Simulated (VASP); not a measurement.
TaS2: single point with PBE+D3(BJ)

The system is TaS2, a slab with vacuum.

```
Ta S
1.0
     3.27700    0.00000    0.00000
    -1.63850    2.83797    0.00000
     0.00000    0.00000   32.00000
Ta S
1 2
Direct
  0.00000 0.00000 0.50000
  0.33333 0.66667 0.54444
  0.66667 0.33333 0.45556
```

```json
{
 "Program": "VASP 6.6.1",
 "Task": "single point",
 "Functional": "PBE",
 "Dispersion": "D3(BJ)",
 "Potentials or basis": "VASP PAW PBE potentials, release 64 (Ta_pv, S)",
 "Cutoff": "400 eV",
 "k mesh": "15 × 15 × 1",
 "Occupations": "gaussian, width 0.1 eV",
 "Spin": "no spin polarisation"
}
```

The largest force is 2.807 eV/Å and the band gap on the k mesh is zero (an odd number of electrons rules out a gap without spin polarisation). The dispersion energy per atom is -0.305 eV.

Forces in eV/Å, atoms in the order of the input:
```
Ta   0.000  0.000  0.000
S    0.000  0.000  2.807
S    0.000  0.000 -2.807
```

Levels at points of the mesh, in eV from the Fermi level:
| k point | band 8 | band 9 | band 10 | band 11 | band 12 | band 13 | band 14 | band 15 |
| --- | --- | --- | --- | --- | --- | --- | --- | --- |
| (0.00, 0.00, 0.00) | -4.60 | -2.73 | -0.80 | -0.80 | -0.07 | -0.07 | 0.65 | 4.45 |

Run time: 3.3 min on 1 thread of Intel Xeon 8481C, on a shared host, peak memory 0.38 GiB.

Caveat: spin-orbit coupling is left out, which moves the levels of the heavy elements; an odd number of electrons without spin polarisation forces a metal; a magnetic or distorted state may lie lower.
